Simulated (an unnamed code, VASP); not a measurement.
## CoSn3 in VASP and in the unnamed code

```
Sn Co
1.0
     0.00000    3.54243    3.54243
     3.54243    0.00000    3.54243
     3.54243    3.54243    0.00000
Sn Co
3 1
Cartesian
  1.7712 1.7712 1.7712
  5.3136 5.3136 5.3136
  3.5424 3.5424 3.5424
  0.0000 0.0000 0.0000
```

Alike in both runs: functional PBE; k mesh 6 × 6 × 6; occupations gaussian, width 0.1 eV; collinear spin.

The unnamed code relaxed the structure, and its values are those at the end. VASP's run is a single point on that final structure, the one shown.

```csv
,VASP,unnamed code
version,VASP 6.6.1,unnamed code
potentials or method,"VASP PAW PBE potentials, release 64 (Sn_d, Co), cutoff 520 eV","scalar-relativistic, plane waves, PAW"
valence electrons in the cell,51,59
```

```tsv
	VASP	unnamed code	unnamed code less VASP
gap on the k mesh at the Fermi level (eV)	none	none	-
pressure (GPa)	0.3	0.4	+0.03
net moment per atom (μB)	0.27	0.27	+0.001
size of the moment on the site where the two differ most (μB)	1.28	1.31	+0.023
```

Site moments also hang on the region over which each program counts them. A gap of «none» marks a metal or a gap that the smearing closes. VASP's potentials hold 51 valence electrons a cell and the unnamed code's 59, so a difference there can come from the potentials and not from the codes.

Run times:

|  | VASP | unnamed code |
| --- | --- | --- |
| wall time | not given | 27 s |
| run on | 1 core | 1 thread |
| processor | AMD EPYC 7R43 (Zen 3) | Arm Neoverse V2 |
| launch command | `mpirun -np 1 vasp_std > vasp.out` | `dft run input.yaml --threads 1 --pin off --max-ram 2560MiB --backend cpu --events-out ev --progress --plain --runs-dir out` |

Each time is that of a single run on a host shared with other jobs, which can slow it. The unnamed code's time covers its whole relaxation, of 3 steps. The unnamed code was a development build.
